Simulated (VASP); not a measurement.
Input of a VASP 6.6.1 run:

INCAR

```
SYSTEM = P2C2O
PREC = Accurate
ENCUT = 520
EDIFF = 1E-6
ISMEAR = 0
SIGMA = 0.1
LREAL = .False.
LASPH = .True.
NELM = 80
ALGO = Normal
ISIF = 2
LWAVE = .False.
LCHARG = .False.
GGA = PE
IVDW = 12
NBANDS = 20
```

File KPOINTS:

```
Automatic mesh
0
Gamma
  6 6 2
  0 0 0
```

Contents of POSCAR:

```
P2C2O
1.0
    2.8196944321      0.0000000023      0.0000000000
   -1.4098472181      2.4419270080      0.0000000000
    0.0000000000      0.0000000000      8.1529917502
P C O
2 2 1
Direct
    0.0000000000      0.0000000000      0.7117627605
    0.0000000000      0.0000000000      0.2882372395
    0.0000000000      0.0000000000      0.0761330082
    0.0000000000      0.0000000000      0.9238669918
    0.0000000000      0.0000000000      0.5000000000
```

Potentials or basis: VASP PAW PBE potentials, release 64 (P, C, O).

Command:

```bash
$ cat potpaw_PBE.64/P/POTCAR potpaw_PBE.64/C/POTCAR potpaw_PBE.64/O/POTCAR > POTCAR
$ mpirun -np 1 vasp_std > vasp.out
```

Task: Predict the band gap on the k mesh.

Result: Zero (bands 12 and 13 overlap by 5.97 eV).

Task: Estimate the pressure.

Result: -0.6 GPa.

Task: What does it give for the largest force?

Result: 0.124 eV/Å.

Stress tensor (GPa, compression positive):
```
-0.49  0.00  0.00
 0.00 -0.49  0.00
 0.00  0.00 -0.74
```

Caveat: the k points lie up to 0.43 Å⁻¹ apart, too coarse for converged energies and pressures of a metal.

Timing: the PBE+D3(BJ) single point behind this (5 atoms in its input) took 11 s on one MPI rank of AMD EPYC 9R45 (Zen 5). The host was shared, so the time is rough.
